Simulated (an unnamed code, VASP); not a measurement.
# One calculation of BP, two programs

```xyz
2
Lattice="0.0000 2.2454 2.2342 2.2454 0.0000 2.2342 2.2454 2.2454 0.0000" Properties=species:S:1:pos:R:3 pbc="T T T"
B     0.0000    0.0000    0.0000
P     3.3681    3.3681    3.3512
```

Change from the starting cell: z stretched by -0.5 %, x and y held.

Alike in both runs: task single point; functional LDA; k mesh 8 × 8 × 8; no spin polarisation.

|  | VASP | unnamed code |
| --- | --- | --- |
| version | VASP 6.6.1 | unnamed code |
| potentials or method | VASP PAW LDA potentials, release 64 (B, P), cutoff 500 eV | all-electron LAPW, scalar-relativistic |
| occupations | gaussian, width 0.01 eV | fixed |

|  | VASP | unnamed code | unnamed code less VASP |
| --- | --- | --- | --- |
| gap on the k mesh at the Fermi level (eV) | 1.10 | 1.10 | +0.002 |
| pressure (GPa) | 0.8 | 0.8 | +0.09 |
| traceless stress, the component that is largest in VASP (GPa) | 0.91 | 0.91 | 0.000 |

LDA's correlation is that of Perdew and Zunger in VASP and of Perdew and Wang (1992) in the unnamed code. The unnamed code ran all-electron here, and VASP with PAW potentials.

Cost of the runs:

|  | VASP | unnamed code |
| --- | --- | --- |
| wall time | not given | 9.8 s |
| run on | 1 core | 1 thread |
| processor | Intel Xeon 8259CL | Arm Neoverse V1 |
| launch command | `mpirun -np 1 vasp_std > vasp.out` | `dft run input.yaml --threads 1 --pin off --max-ram 3072MiB --backend cpu --events-out ev --progress --plain --runs-dir out` |

Each time is that of a single run on a host shared with other jobs, which can slow it. A run may also have computed things that aren't shown. The unnamed code was a development build.
